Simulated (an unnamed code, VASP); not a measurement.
## One calculation of GaGe, two programs

Contents of POSCAR:

```
GaGe
1.0
    0.0000000000      2.8978440000      2.8978440000
    2.8978440000      0.0000000000      2.8978440000
    2.8978440000      2.8978440000      0.0000000000
Ge Ga
1 1
Direct
    0.0000000000      0.0000000000      0.0000000000
    0.2500000000      0.2500000000      0.2500000000
```

INCAR.step1

```
SYSTEM = GaGe
ALGO = Normal
EDIFF = 1E-5
ENCUT = 520
GGA = PE
ISIF = 2
ISMEAR = -1
LASPH = .True.
LCHARG = .False.
LREAL = .False.
LWAVE = .True.
NBANDS = 20
NELM = 80
PREC = Accurate
SIGMA = 0.05
```

INCAR.step2

```
SYSTEM = GaGe
AEXX = 0.25
ALGO = Normal
EDIFF = 1E-6
ENCUT = 520
GGA = PE
HFSCREEN = 0.2078699
ISIF = 2
ISMEAR = -1
ISTART = 1
LASPH = .True.
LCHARG = .False.
LHFCALC = .True.
LREAL = .False.
LWAVE = .False.
NBANDS = 20
NELM = 80
PREC = Accurate
PRECFOCK = Normal
SIGMA = 0.05
```

File KPOINTS:

```
k-points
0
Gamma
  5 5 5
  0 0 0
```

Contents of input.yaml:

```yaml
crystal:
  lattice:
    - [0.0, 2.897844, 2.897844]
    - [2.897844, 0.0, 2.897844]
    - [2.897844, 2.897844, 0.0]
  atoms:
    - { symbol: Ge, position: [0.0, 0.0, 0.0] }
    - { symbol: Ga, position: [0.25, 0.25, 0.25] }
hamiltonian:
  xc:
    exchange: pbe
    correlation: pbe
    exx: { coeff: 0.25, omega: 0.2078699 }
  pseudopotentials: { kind: paw }
kpoints:
  mp_grid: { grid: [5, 5, 5] }
scf:
  occupations: { method: fermi_dirac, width: 0.05 }
output:
  forces: true
  stress: true
  eigenvalues: true
  write_density: true
  write_potential: true
  elf: true
  volumetric_format: npy
```

Alike in both runs: task single point; functional PBE-based screened hybrid with a share of 0.25 of exact exchange and HFSCREEN = 0.2078699; k mesh 5 × 5 × 5; occupations fermi-dirac, width 0.05 eV; no spin polarisation.

|  | VASP | unnamed code |
| --- | --- | --- |
| version | VASP 6.6.1 | unnamed code |
| potentials or method | VASP PAW PBE potentials, release 64 (Ge_d, Ga_d) | unnamed-code PAW |
| plane-wave cutoff (eV) | 520 | 420 |
| valence electrons in the cell | 27 | 27 |

The unnamed code gave:

```
gap on the k mesh at the Fermi level (eV) : none
pressure (GPa)                            : -1.5
```

**Question.** What did VASP give for the same quantities?

**Answer.** gap on the k mesh at the Fermi level (eV): none; pressure (GPa): -1.4.

VASP's potentials were made for PBE, not for PBE-based screened hybrid. A gap of «none» marks a metal or a gap that the smearing closes. With one functional, cell and mesh, what is left measures potentials, basis and numerics.

The k mesh is coarse, so the values compare programs but aren't converged.

Time and hardware:

|  | VASP | unnamed code |
| --- | --- | --- |
| wall time | not given | 19 s |
| run on | 1 core | 2 threads |
| processor | AMD EPYC 7R43 (Zen 3) | Arm Neoverse V1 |
| launch command | `mpirun -np 1 vasp_std > vasp.out` | `dft run input.yaml --threads 2 --pin off --max-ram 5632MiB --backend cpu --events-out ev --progress --plain --runs-dir out` |

Each run was timed once on a shared host, so it is rough. A run may also have computed things that aren't shown. The unnamed code was a development build. These times show the scale of the cost.
